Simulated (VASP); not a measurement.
# Ta2N in VASP: notebook, part 3 of 3

VASP 6.6.1. The steps go on from the part before.

## (4) Single point, PBE+D3(BJ) (layers slid over each other)

INCAR

```
SYSTEM = Ta2N
PREC     = Accurate       ! precision mode
ENCUT    = 520            ! plane-wave cutoff, eV
EDIFF    = 1E-6           ! SCF threshold, eV
ISMEAR   = 0              ! smearing method
SIGMA    = 0.1            ! smearing width, eV
LREAL    = .False.        ! projectors in reciprocal space
LASPH    = .True.         ! aspherical terms in the spheres
NELM     = 120            ! most SCF steps
ALGO     = Normal         ! electronic algorithm
ISIF     = 2              ! what is computed and relaxed
LWAVE    = .False.        ! write WAVECAR
LCHARG   = .False.        ! write CHGCAR
LDIPOL   = .True.       
IDIPOL   = 3            
DIPOL    = 0.5 0.5 0.395
GGA      = PE             ! functional
IVDW     = 12             ! dispersion correction
NBANDS   = 36             ! bands
GGA_COMPAT= .False.      
NELMDL   = -8
```

KPOINTS

```
Automatic mesh
0
Gamma
  12 12 1
  0 0 0
```

POSCAR

```
Ta2N
1.0
    3.0708588097      0.0000000000      0.0000000000
   -1.5354294049      2.6594417407      0.0000000000
    0.0000000000      0.0000000000     22.2140388663
Ta N
4 2
Direct
    0.3333333333      0.6666666667      0.3086795460
    0.6666666667      0.3333333333      0.2025745983
    0.3333333333      1.1666666667      0.5880983168
    0.6666666667      0.8333333333      0.4819933690
    0.0000000000      0.0000000000      0.2556270722
    0.0000000000      0.5000000000      0.5350458429
```

Potentials or basis: VASP PAW PBE potentials, release 64 (Ta_pv, N).

Launch:

```console
> cat potpaw_PBE.64/Ta_pv/POTCAR potpaw_PBE.64/N/POTCAR > POTCAR
> mpirun -np 1 vasp_std > vasp.out
```

OUTCAR:

```text
SYSTEM = Ta2N
   PREC = Accurate
   ENCUT = 520
   EDIFF = 1E-6
   ISMEAR = 0
   LREAL = .False.
   LASPH = .True.
   NELM = 120
   ISIF = 2
   GGA = PE
   IVDW = 12
   NELMDL = -8
 IVDW          = 12

 ion  position               nearest neighbor table
   1  0.333  0.667  0.309-   5 2.13   5 2.13   5 2.13   2 2.95   2 2.95   2 2.95
   2  0.667  0.333  0.203-   5 2.13   5 2.13   5 2.13   1 2.95   1 2.95   1 2.95
   3  0.333  0.167  0.588-   6 2.13   6 2.13   6 2.13   4 2.95   4 2.95   4 2.95
   4  0.667  0.833  0.482-   6 2.13   6 2.13   6 2.13   3 2.95   3 2.95   3 2.95
   5  0.000  0.000  0.256-   1 2.13   1 2.13   1 2.13   2 2.13   2 2.13   2 2.13
   6  0.000  0.500  0.535-   4 2.13   3 2.13   4 2.13   3 2.13   4 2.13   3 2.13

  LATTYP: Found a hexagonal cell.
 ALAT       =     3.0708588097
 C/A-ratio  =     7.2338196716

  Lattice vectors:

 A1 = (   3.0708588097,   0.0000000000,   0.0000000000)
 A2 = (  -1.5354294049,   2.6594417407,   0.0000000000)
 A3 = (   0.0000000000,   0.0000000000,  22.2140388663)

Analysis of symmetry for initial positions (statically):
=====================================================================
 Subroutine PRICEL returns:
 Original cell was already a primitive cell.

 Routine SETGRP: Setting up the symmetry group for a
 hexagonal supercell.

 Subroutine GETGRP returns: Found  4 space group operations
 (whereof  2 operations were pure point group operations)
 out of a pool of 24 trial point group operations.

The static configuration has the point symmetry C_1h.
 The point group associated with its full space group is C_2h.

Analysis of symmetry for dynamics (positions and initial velocities):
=====================================================================
 Subroutine PRICEL returns:
 Original cell was already a primitive cell.

 Routine SETGRP: Setting up the symmetry group for a
 hexagonal supercell.

 Subroutine GETGRP returns: Found  4 space group operations
 (whereof  2 operations were pure point group operations)
 out of a pool of 24 trial point group operations.

The dynamic configuration has the point symmetry C_1h.
 The point group associated with its full space group is C_2h.

 Subroutine INISYM returns: Found  4 space group operations
 (whereof  2 operations are pure point group operations),
 and found     1 'primitive' translations

----------------------------------------------------------------------------------------

                                     Primitive cell

  volume of cell :     181.4169

  direct lattice vectors                    reciprocal lattice vectors
     3.070858810  0.000000000  0.000000000     0.325641803  0.188009383  0.000000000
    -1.535429405  2.659441741  0.000000000     0.000000000  0.376018765  0.000000000
     0.000000000  0.000000000 22.214038866     0.000000000  0.000000000  0.045016577

  length of vectors
     3.070858810  3.070858810 22.214038866     0.376018765  0.376018765  0.045016577

  position of ions in fractional coordinates (direct lattice)
     0.333333333  0.666666667  0.308679546
     0.666666667  0.333333333  0.202574598
     0.333333333  0.166666667  0.588098317
     0.666666667  0.833333333  0.481993369
     0.000000000  0.000000000  0.255627072
     1.000000000  0.500000000  0.535045843

[... 61 lines left out ...]
 [... further k-points ...]
   k-points           NKPTS =     43   k-points in BZ     NKDIM =     43   number of bands    NBANDS=     36
   number of dos      NEDOS =    301   number of ions     NIONS =      6
   total plane-waves  NPLWV =  96768
   dimension x,y,z NGX =    24 NGY =   24 NGZ =  168
   dimension x,y,z NGXF=    48 NGYF=   48 NGZF=  336
   ions per type =               4   2
   NGX,Y,Z   is equivalent  to a cutoff of  12.99, 12.99, 12.57 a.u.
   NGXF,Y,Z  is equivalent  to a cutoff of  25.99, 25.99, 25.15 a.u.
 SYSTEM =  Ta2N
   PREC   = accura    normal or accurate (medium, high low for compatibility)
   ISTART =      0    job   : 0-new  1-cont  2-samecut
   ICHARG =      2    charge: 1-file 2-atom 10-const
   ISPIN  =      1    spin polarized calculation?
   LNONCOLLINEAR =      F non collinear calculations
   LSORBIT =      F    spin-orbit coupling
   LASPH  =      T    aspherical Exc in radial PAW
   ENCUT  =  520.0 eV  38.22 Ry    6.18 a.u.   5.71  5.71 41.30*2*pi/ulx,y,z
   NELM   =    120;   NELMIN=  2; NELMDL= -8     # of ELM steps
   EDIFF  = 0.1E-05   stopping-criterion for ELM
   LREAL  =      F    real-space projection
   EDIFFG = 0.1E-04   stopping-criterion for IOM
   NSW    =      0    number of steps for IOM
   IBRION =     -1    ionic relax: 0-MD 1-quasi-New 2-CG
   NFREE  =      0    steps in history (QN), initial steepest desc. (CG)
   ISIF   =      2    stress and relaxation
   ISYM   =      2    0-nonsym 1-usesym 2-fastsym
   POTIM  = 0.5000    time-step for ionic-motion
   TEBEG  =    0.0;   TEEND  =   0.0 temperature during run
   PSTRESS=    0.0 pullay stress
   NELECT =      54.0000    total number of electrons
   NUPDOWN=      -1.0000    fix difference up-down
   EMIN   =  10.00;   EMAX   =-10.00  energy-range for DOS
   EFERMI =   0.00;   METHOD = LEGACY
   ISMEAR =     0;   SIGMA  =   0.10  broadening in eV -4-tet -1-fermi 0-gaus
   EFERMI_NEDOS =   21; number of points for ismear=-14 and -15
   IALGO  =     38    algorithm
   IMIX   =      4    mixing-type and parameters
     AMIX     =   0.40;   BMIX     =  1.00
     AMIX_MAG =   1.60;   BMIX_MAG =  1.00
  volume/ion in A,a.u.               =      30.24       204.04
  Fermi-wavevector in a.u.,A,eV,Ry     =   1.093067  2.065597 16.256180  1.194796
  Thomas-Fermi vector in A             =   2.229345
   LORBIT       =      0    0 simple, 1 ext, 2 COOP (PROOUT), +10 PAW based schemes
   GGA     = PE    functional components
   LHFCALC =     F    Hartree Fock is set to
   AEXX    =    0.0000 exact exchange contribution
   IVDW    =    12    specifies the selected vdW correction
   LEPSILON=     F    determine dielectric tensor
   LRPA    =     F    only Hartree local field effects (RPA)
 non-spin polarized calculation
 Gauss-broadening in eV      SIGMA  =   0.10
  energy-cutoff  :      520.00
  volume of cell :      181.42
 maximum number of plane-waves:      4916
   NGX = 11   NGY = 11   NGZ = 83

 dipolmoment           0.000000      0.000000      0.000160 electrons x Angstroem

 number of electron      54.0000001 magnetization

 dipolmoment           0.000000      0.000000     -0.000008 electrons x Angstroem

 Free energy of the ion-electron system (eV)
  ---------------------------------------------------
  ext. energy  EPLUGINS =         0.00000000
  ---------------------------------------------------
  free energy    TOTEN  =       -63.19197670 eV

  energy without entropy =      -63.16942486  energy(sigma->0) =      -63.18070078

 E-fermi :   0.7837     XC(G=0):  -6.9262

 val. band max:        0.7821628666   @ k =   0.3333   0.2500   0.0000
 cond. band min:       0.7880219581   @ k =  -0.1667   0.4167   0.0000
 fundamental gap:      0.0058590916
 Fermi energy:         0.7836742952

 k-point     1 :       0.0000    0.0000    0.0000
  band No.  band energies     occupation
      1     -34.9741      2.00000
      2     -34.9685      2.00000
      3     -34.2767      2.00000
      4     -34.2699      2.00000
      5     -34.0893      2.00000
      6     -34.0891      2.00000
[... 925 lines left out ...]
     35       4.1751      0.00000
     36       4.2610      0.00000

 [... further k-points ...]

------------------------ aborting loop because EDIFF is reached ----------------------------------------

 vacuum level on the upper side and lower side of the slab       (xc-potential included)        -0.233        -0.232

 Edisp (eV)   -2.08278

 E8    (eV) :    -1.0365

  FORCE on cell =-STRESS in cart. coord.  units (eV):
  Direction    XX          YY          ZZ          XY          YZ          ZX
  --------------------------------------------------------------------------------------
  -------------------------------------------------------------------------------------
  Total       0.14124    -0.01313    -3.70418     0.13368     0.26249     0.45465
  in kB       1.24732    -0.11593   -32.71334     1.18061     2.31818     4.01521
  external pressure =      -10.53 kB  Pullay stress =        0.00 kB

 VOLUME and BASIS-vectors are now :
 -----------------------------------------------------------------------------
  energy-cutoff  :      520.00
  volume of cell :      181.42
      direct lattice vectors                 reciprocal lattice vectors
     3.070858810  0.000000000  0.000000000     0.325641803  0.188009383  0.000000000
    -1.535429405  2.659441741  0.000000000     0.000000000  0.376018765  0.000000000
     0.000000000  0.000000000 22.214038866     0.000000000  0.000000000  0.045016577

 POSITION                                       TOTAL-FORCE (eV/Angst)
 -----------------------------------------------------------------------------------
     -0.00000      1.77296      6.85702        -0.141996     -0.081981      1.182772
      1.53543      0.88648      4.50000         0.019578      0.011303     -0.174012
      0.76771      0.44324     13.06404        -0.019578     -0.011303      0.174012
      0.76771      2.21620     10.70702         0.141996      0.081981     -1.182772
      0.00000      0.00000      5.67851        -0.012087     -0.006978      0.089314
     -0.76771      1.32972     11.88553         0.012087      0.006978     -0.089314
 -----------------------------------------------------------------------------------
    total drift:                                0.000000      0.000000     -0.000299

  FREE ENERGIE OF THE ION-ELECTRON SYSTEM (eV)
  ---------------------------------------------------
  free  energy   TOTEN  =       -65.2747609986 eV

  energy  without entropy=      -65.2522091583  energy(sigma->0) =      -65.26348508

 vacuum level on the upper side and lower side of the slab         5.427         5.431
```

Run time: 13 min. Hardware: 1 thread of Intel Xeon 8259CL, shared host; peak memory 0.45 GiB.

What came out:

| Item | Value |
| --- | --- |
| Free energy | -65.2748 eV |
| Largest force | 1.194 eV/Å |
| Band gap on the k mesh | zero (bands 27 and 28 overlap by 1.76 eV) |
| Dispersion energy per atom | -0.347 eV |

Forces in eV/Å, atoms in the order of the input:
```
Ta  -0.142 -0.082  1.183
Ta   0.020  0.011 -0.174
Ta  -0.020 -0.011  0.174
Ta   0.142  0.082 -1.183
N   -0.012 -0.007  0.089
N    0.012  0.007 -0.089
```

Levels at points of the mesh, in eV from the Fermi level:
```tsv
k point	band 25	band 26	band 27	band 28	band 29	band 30
(0.00, 0.00, 0.00)	-0.95	-0.65	-0.64	-0.63	-0.63	0.77
(0.50, 0.00, 0.00)	-0.25	-0.24	1.12	1.13	1.63	1.77
(0.00, 0.50, 0.00)	-0.25	0.18	0.68	1.14	1.25	1.82
```

Caveat: the cell differs from its parent crystal (layers slid over each other); spin-orbit coupling is left out, which moves the levels of the heavy elements.

## (5) The runs side by side

| cell | gap on the mesh (eV) | largest force (eV/Å) |
| --- | --- | --- |
| as given, atomic positions A | none | 1.40 |
| as given, atomic positions B | none | 1.29 |
| as given, atomic positions C | none | 1.19 |

Alike in all rows: task single point; level PBE+D3(BJ); potentials or basis VASP PAW PBE potentials, release 64 (Ta_pv, N); no spin polarisation; k mesh 12 × 12 × 1; cutoff (eV) 520; smearing gaussian 0.1 eV.

Caveats: spin-orbit coupling is left out, which moves the levels of the heavy elements.

Total energies depend on the potentials used, so only differences within one code and one set of settings carry meaning.
